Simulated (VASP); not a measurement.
# Ni (Fm-3m) in VASP: further runs, part 2 of 2

VASP 6.6.1.

### 3 Single point, revPBE, collinear spin, ferromagnetic start

This run uses another cell than the first one, of 11.12 Å³/atom, 1.042 times its volume.

The input, INCAR:

```
  PREC = Accurate
  ENCUT = 520
  EDIFF = 1E-6
  ISMEAR = -1
  SIGMA = 0.05
  LREAL = F
  LASPH = T
  NELM = 150
  ALGO = Normal
  ISIF = 2
  LWAVE = F
  LCHARG = F
  ISPIN = 2
  MAGMOM = 0.704
  LORBIT = 11
  LMAXMIX = 4
  GGA = RE
  NBANDS = 15
```

The input, KPOINTS:

```
regular mesh
0
Gamma
  25 25 25
```

The input, POSCAR:

```
Ni
1.0
    0.0000000000      1.7718334194      1.7718334194
    1.7718334194      0.0000000000      1.7718334194
    1.7718334194      1.7718334194      0.0000000000
Ni
1
Direct
    0.0000000000      0.0000000000      0.0000000000
```

Potentials or basis: VASP PAW PBE potentials, release 64 (Ni).

Run with:

```console
$ cat potpaw_PBE.64/Ni/POTCAR > POTCAR
$ mpirun -np 1 vasp_std > vasp.out
```

OUTCAR:

```text
PREC = Accurate
   ENCUT = 520
   EDIFF = 1E-6
   ISMEAR = -1
   LREAL = F
   LASPH = T
   NELM = 150
   ISIF = 2
   ISPIN = 2
   LORBIT = 11
   GGA = RE

 ion  position               nearest neighbor table
   1  0.000  0.000  0.000-

  LATTYP: Found a face centered cubic cell.
 ALAT       =     3.5436668388

  Lattice vectors:

 A1 = (   0.0000000000,   1.7718334194,   1.7718334194)
 A2 = (   1.7718334194,   0.0000000000,   1.7718334194)
 A3 = (   1.7718334194,   1.7718334194,   0.0000000000)

Analysis of symmetry for initial positions (statically):
=====================================================================
 Subroutine PRICEL returns:
 Original cell was already a primitive cell.

 Routine SETGRP: Setting up the symmetry group for a
 face centered cubic supercell.

 Subroutine GETGRP returns: Found 48 space group operations
 (whereof 48 operations were pure point group operations)
 out of a pool of 48 trial point group operations.

The static configuration has the point symmetry O_h .

Analysis of symmetry for dynamics (positions and initial velocities):
=====================================================================
 Subroutine PRICEL returns:
 Original cell was already a primitive cell.

 Routine SETGRP: Setting up the symmetry group for a
 face centered cubic supercell.

 Subroutine GETGRP returns: Found 48 space group operations
 (whereof 48 operations were pure point group operations)
 out of a pool of 48 trial point group operations.

The dynamic configuration has the point symmetry O_h .

Analysis of structural, dynamic, and magnetic symmetry:
=====================================================================
 Subroutine PRICEL returns:
 Original cell was already a primitive cell.

 Routine SETGRP: Setting up the symmetry group for a
 face centered cubic supercell.

 Subroutine GETGRP returns: Found 48 space group operations
 (whereof 48 operations were pure point group operations)
 out of a pool of 48 trial point group operations.

The overall configuration has the point symmetry O_h .

 Subroutine INISYM returns: Found 48 space group operations
[... 159 lines left out ...]
      7      32.6820      0.00000
      8      36.4193      0.00000
      9      36.4193      0.00000
     10      36.4193      0.00000
     11      39.2787      0.00000
     12      39.2787      0.00000
     13      39.2787      0.00000
     14      42.2275      0.00000
[... 403 lines left out ...]
      4       7.8240      1.00000
      5       8.5182      1.00000
      6       8.8043      0.99944
      7      15.9692      0.00000
      8      31.0654      0.00000
      9      32.5819      0.00000
     10      33.5418      0.00000
     11      36.9122      0.00000
     12      37.6437      0.00000
     13      42.5887      0.00000
     14      51.5817      0.00000
     15      54.0622      0.00000

 [... further k-points ...]

 spin component 2

 k-point     1 :       0.0000    0.0000    0.0000
  band No.  band energies     occupation
      1       0.2726      1.00000
      2       7.5601      1.00000
      3       7.5601      1.00000
      4       7.5601      1.00000
      5       8.5201      1.00000
      6       8.5201      1.00000
      7      32.4829      0.00000
      8      36.3792      0.00000
      9      36.3792      0.00000
     10      36.3792      0.00000
     11      39.3499      0.00000
     12      39.3499      0.00000
     13      39.3499      0.00000
     14      42.0849      0.00000
[... 403 lines left out ...]
      4       8.0813      1.00000
      5       9.2832      0.11039
      6       9.4000      0.01187
      7      16.2902      0.00000
      8      30.9120      0.00000
      9      32.6444      0.00000
     10      33.6141      0.00000
     11      36.9063      0.00000
     12      37.6556      0.00000
     13      42.6705      0.00000
     14      51.6706      0.00000
     15      54.1056      0.00000

 [... further k-points ...]

------------------------ aborting loop because EDIFF is reached ----------------------------------------

  FORCE on cell =-STRESS in cart. coord.  units (eV):
  Direction    XX          YY          ZZ          XY          YZ          ZX
  --------------------------------------------------------------------------------------
  -------------------------------------------------------------------------------------
  Total        0.0047835      0.0047835      0.0047835      0.0000000     -0.0000000     -0.0000000
  in kB        0.6889091      0.6889091      0.6889091      0.0000000     -0.0000000     -0.0000000
  external PRESSURE =       0.6889091 kB  Pullay stress =       0.0000000 kB

 VOLUME and BASIS-vectors are now :
 -----------------------------------------------------------------------------
  energy-cutoff  :      520.00
  volume of cell :       11.12
      direct lattice vectors                 reciprocal lattice vectors
     0.000000000  1.771833419  1.771833419    -0.282193571  0.282193571  0.282193571
     1.771833419  0.000000000  1.771833419     0.282193571 -0.282193571  0.282193571
     1.771833419  1.771833419  0.000000000     0.282193571  0.282193571 -0.282193571

 POSITION                                       TOTAL-FORCE (eV/Angst)
 -----------------------------------------------------------------------------------
      0.00000      0.00000      0.00000         0.000000      0.000000      0.000000
 -----------------------------------------------------------------------------------
    total drift:                               -0.000000     -0.000000     -0.000000

  FREE ENERGIE OF THE ION-ELECTRON SYSTEM (eV)
  ---------------------------------------------------
  free  energy   TOTEN  =        -5.0692571767 eV

  energy  without entropy=       -5.0547220358  energy(sigma->0) =       -5.06198961

 total charge

# of ion       s       p       d       tot
------------------------------------------
    1        0.487   0.478   8.301   9.266

 magnetization (x)

# of ion       s       p       d       tot
------------------------------------------
    1       -0.007  -0.026   0.678   0.644
```

OSZICAR:

```text
N       E                     dE             d eps       ncg     rms          rms(c)
DAV:   1     0.335835480077E+02    0.33584E+02   -0.42303E+03 28830   0.854E+02
DAV:   2    -0.454678758327E+01   -0.38130E+02   -0.35432E+02 31178   0.161E+02
DAV:   3    -0.600963917927E+01   -0.14629E+01   -0.14496E+01 32977   0.311E+01
DAV:   4    -0.601901665719E+01   -0.93775E-02   -0.93756E-02 33731   0.236E+00
DAV:   5    -0.601914265074E+01   -0.12599E-03   -0.12599E-03 33615   0.243E-01    0.948E+00
DAV:   6    -0.540285156208E+01    0.61629E+00   -0.13032E+01 39550   0.390E+01    0.599E+00
DAV:   7    -0.508481905377E+01    0.31803E+00   -0.23163E+00 37116   0.149E+01    0.191E+00
DAV:   8    -0.507176735317E+01    0.13052E-01   -0.25148E-02 33910   0.111E+00    0.937E-01
DAV:   9    -0.506958555996E+01    0.21818E-02   -0.19904E-03 43912   0.293E-01    0.245E-01
DAV:  10    -0.506925736058E+01    0.32820E-03   -0.41886E-04 45524   0.113E-01    0.441E-02
DAV:  11    -0.506925683211E+01    0.52846E-06   -0.77478E-05 40316   0.678E-02    0.320E-02
DAV:  12    -0.506925717667E+01   -0.34456E-06   -0.15697E-06 29392   0.108E-02
   1 F= -.50692572E+01 E0= -.50619896E+01  d E =-.145351E-01  mag=     0.6293
```

Run time: 3.6 min. Hardware: 1 thread of AMD EPYC 7R13, shared host; peak memory 0.19 GiB.

Results:

```
Free energy                                           : -5.0693 eV
Pressure                                              : 0.1 GPa
Net moment                                            : 0.63 μB per cell
Site moments                                          : Ni +0.64 μB
Valence electrons inside the program's atomic spheres : Ni 9.27
```

Caveat: the PAW data sets were made with another functional, which shifts forces and pressure a little.

### 4 Single point, revPBE, collinear spin, ferromagnetic start

This run uses another cell than the first one, of 11.12 Å³/atom, 1.042 times its volume.

The input, INCAR:

```
ALGO     = Normal         # electronic algorithm
EDIFF    = 1E-6           # SCF threshold, eV
ENCUT    = 520            # plane-wave cutoff, eV
GGA      = RE             # functional
ISIF     = 2              # what is computed and relaxed
ISMEAR   = -1             # smearing method
ISPIN    = 2              # spin polarisation
LASPH    = T              # aspherical terms in the spheres
LCHARG   = T              # write CHGCAR
LELF     = T              # ELF
LMAXMIX  = 4              # l up to which the mixer works
LORBIT   = 11             # projections on sites
LREAL    = F              # projectors in reciprocal space
LVHAR    = T            
LWAVE    = F              # write WAVECAR
MAGMOM   = 0.685          # initial moments
NBANDS   = 15             # bands
NELM     = 150            # most SCF steps
PREC     = Accurate       # precision mode
SIGMA    = 0.05           # smearing width, eV
```

The input, KPOINTS:

```
k-points
0
Gamma
  25 25 25
```

POSCAR is that of step 3.

Run with:

```console
$ cat potpaw_PBE.64/Ni/POTCAR > POTCAR
$ mpirun -np 1 vasp_std > vasp.out
```

Wall time 3.9 min (1 thread of AMD EPYC 7R13, shared host); peak memory 0.19 GiB.

Results (log left out):

| Property | Result |
| --- | --- |
| Free energy | -5.0693 eV |
| Pressure | 0.1 GPa |
| Net moment | 0.63 μB per cell |
| Site moments | Ni +0.64 μB |
| Valence electrons inside the program's atomic spheres | Ni 9.27 |

Levels at points of the mesh, in eV from the Fermi level:
Spin up:
```tsv
k point	band 1	band 2	band 3	band 4	band 5	band 6	band 7	band 8	band 9	band 10
(0.00, 0.00, 0.00)	-8.85	-2.39	-2.39	-2.39	-1.25	-1.25	23.50	27.24	27.24	27.24
```
Spin down:
```
           k point  band 1  band 2  band 3  band 4  band 5  band 6  band 7  band 8  band 9  band 10
(0.00, 0.00, 0.00)   -8.91   -1.62   -1.62   -1.62   -0.66   -0.66   23.30   27.20   27.20    27.20
```

Caveat: the PAW data sets were made with another functional, which shifts forces and pressure a little.

### 5 Single point, revPBE

This run uses another cell than the first one, of 11.08 Å³/atom, 1.037 times its volume.

The input, INCAR:

```
  PREC = Accurate
  ENCUT = 600
  EDIFF = 1E-6
  ISMEAR = -1
  SIGMA = 0.1
  LREAL = False
  LASPH = True
  NELM = 120
  ALGO = Normal
  ISIF = 2
  LWAVE = False
  LCHARG = False
  GGA = RE
  NBANDS = 11
  GGA_COMPAT = False
```

The input, KPOINTS:

```
regular mesh
0
Gamma
  8 8 8
```

The input, POSCAR:

```
Ni
1.0
    0.0000000000      1.7692174699      1.7692174699
    1.7692174699      0.0000000000      1.7692174699
    1.7692174699      1.7692174699      0.0000000000
Ni
1
Direct
    0.0000000000      0.0000000000      0.0000000000
```

Run with:

```console
$ cat potpaw_PBE.64/Ni/POTCAR > POTCAR
$ mpirun -np 1 vasp_std > vasp.out
```

It took 10 s on 1 thread of Intel Xeon 8259CL, shared host; peak memory 0.12 GiB.

Results (log left out):

| Property | Result |
| --- | --- |
| Free energy | -5.0340 eV |
| Pressure | 0.8 GPa |
| Band gap on the k mesh | zero (band 5 reaches 9.20 eV, above the bottom of band 6 at 8.25 eV) |

Levels at points of the mesh, in eV from the Fermi level:
| k point | band 1 | band 2 | band 3 | band 4 | band 5 | band 6 | band 7 | band 8 | band 9 | band 10 |
| --- | --- | --- | --- | --- | --- | --- | --- | --- | --- | --- |
| (0.00, 0.00, 0.00) | -8.72 | -1.81 | -1.81 | -1.81 | -0.75 | -0.75 | 23.63 | 27.48 | 27.48 | 27.48 |
| (0.50, 0.00, 0.00) | -4.32 | -1.86 | -1.86 | -0.12 | -0.04 | -0.04 | 5.95 | 22.13 | 24.64 | 24.64 |
| (0.50, 0.50, 0.00) | -4.18 | -3.60 | -0.05 | 0.14 | 0.14 | 2.60 | 9.37 | 14.87 | 14.87 | 19.75 |

Caveat: the k points lie up to 0.38 Å⁻¹ apart; the PAW data sets were made with another functional, which shifts forces and pressure a little; the run has no spin polarisation.

### 6 Single point, revPBE

This run uses another cell than the first one, of 11.08 Å³/atom, 1.037 times its volume.

The input, INCAR:

```
SYSTEM = Ni
ALGO = Normal ; EDIFF = 1E-6
ENCUT = 520 ; GGA = RE
ISIF = 2 ; ISMEAR = -1
LASPH = .True. ; LCHARG = .True.
LELF = .True. ; LREAL = .False.
LVHAR = .True. ; LWAVE = .False.
NBANDS = 11 ; NELM = 60
PREC = Accurate ; SIGMA = 0.1
```

The input, KPOINTS:

```
k-points
0
Gamma
  15 15 15
  0 0 0
```

The input, POSCAR:

```
Ni
1.0
    0.0000000000      1.7692174731      1.7692174731
    1.7692174731      0.0000000000      1.7692174731
    1.7692174731      1.7692174731      0.0000000000
Ni
1
Direct
    0.0000000000      0.0000000000      0.0000000000
```

Potentials or basis: VASP PAW PBE potentials, release 64 (Ni).

Run with:

```console
$ cat potpaw_PBE.64/Ni/POTCAR > POTCAR
$ mpirun -np 1 vasp_std > vasp.out
```

Run time: 11 s. Hardware: 1 thread of Intel Xeon Platinum 8375C at 2.90GHz (Ice Lake), shared host; peak memory 0.13 GiB.

Results (log left out):

```yaml
Free_energy: -5.0543 eV
Pressure: 0.2 GPa
Band_gap_on_the_k_mesh: zero (band 5 reaches 9.19 eV, above the bottom of band 6 at 8.27 eV)
```

Levels at points of the mesh, in eV from the Fermi level:
```csv
k point,band 2,band 3,band 4,band 5,band 6,band 7,band 8,band 9
"(0.00, 0.00, 0.00)",-1.82,-1.82,-1.82,-0.76,-0.76,23.61,27.46,27.46
```

Caveat: the PAW data sets were made with another functional, which shifts forces and pressure a little; the run has no spin polarisation. Spin polarisation is off, so any magnetic state and its effect on volume and gap are missing.

### 7 Summary

| spin | cell | k mesh | cutoff (eV) | smearing | gap on the mesh (eV) | pressure (GPa) | moment (μB) |
| --- | --- | --- | --- | --- | --- | --- | --- |
| collinear, ferromagnetic start | a = 2.472 Å, angles 60.0°, 1 atom | 25 × 25 × 25 | 520 | fermi-dirac 0.05 eV | none | 8.3 | 0.62 |
| collinear, ferromagnetic start | a = 2.506 Å, angles 60.0°, 1 atom | 25 × 25 × 25 | 520 | fermi-dirac 0.05 eV | none | 0.1 | 0.63 |
| off | a = 2.502 Å, angles 60.0°, 1 atom | 8 × 8 × 8 | 600 | fermi-dirac 0.1 eV | none | 0.8 | - |
| off | a = 2.502 Å, angles 60.0°, 1 atom | 15 × 15 × 15 | 520 | fermi-dirac 0.1 eV | none | 0.2 | - |

Alike in all rows: task single point; level revPBE; potentials or basis VASP PAW PBE potentials, release 64 (Ni).

Caveats: some runs use coarse meshes; the PAW data sets were made with another functional, which shifts forces and pressure a little.

Total energies depend on the potentials used, so only differences within one code and one set of settings carry meaning.
